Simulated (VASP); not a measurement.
Cd:

```xyz
4
Lattice="3.1253 0.0000 0.0000 -1.5626 2.7066 0.0000 0.0000 0.0000 10.2072" Properties=species:S:1:pos:R:3 pbc="T T T"
Cd    0.0000    0.0000    0.0000
Cd    0.0000    0.0000    5.1036
Cd    0.0000    1.8044    2.5518
Cd    1.5626    0.9022    7.6554
```

```yaml
Program: VASP 6.6.1
Task: relaxation of cell and atoms
Functional: PBEsol
Potentials_or_basis: VASP PAW PBE potentials, release 64 (Cd)
Cutoff: 600 eV
k_mesh: 12 × 12 × 3
Occupations: fermi-dirac, width 0.1 eV
Spin: no spin polarisation
```

At the start: pressure -1.5 GPa; volume 21.59 Å³/atom.

How do energy, volume and symmetry change on relaxing?

Over 10 steps the energy falls by 3.9 meV/atom and the volume is 20.95 Å³/atom (-2.9 %); space group P6_3/mmc (No. 194, to 0.1 Å) before and after.

Step by step:
```csv
step,energy change (eV),largest force (eV/Å),pressure (GPa),volume (Å³)
1,0.0000,0.0000,-1.55,86.34
2,-0.0129,0.0000,0.04,83.76
3,-0.0129,0.0000,0.03,83.78
4,-0.0135,0.0000,0.03,83.76
5,-0.0151,0.0000,0.07,83.70
6,-0.0147,0.0000,0.19,83.55
7,-0.0156,0.0000,0.12,83.63
8,-0.0156,0.0000,0.10,83.64
9,-0.0156,0.0000,-0.13,83.96
10,-0.0157,0.0000,-0.04,83.82
```

Final structure:
```
CELL_PARAMETERS angstrom
3.11993 0.00000 0.00000
-1.55997 2.70194 0.00000
0.00000 0.00000 9.94295
ATOMIC_POSITIONS crystal
Cd 0.00000 0.00000 0.00000
Cd 0.00000 0.00000 0.50000
Cd 0.33333 0.66667 0.25000
Cd 0.66667 0.33333 0.75000
```

Caveat: the PAW data sets were made with another functional, which shifts forces and pressure a little.

The PBEsol cell relaxation behind this (4 atoms in its input) needed 5.5 min (wall time) on one MPI rank of AMD EPYC 9R45 (Zen 5). Command: `mpirun -np 1 vasp_std > vasp.out`. The host was shared with other jobs.
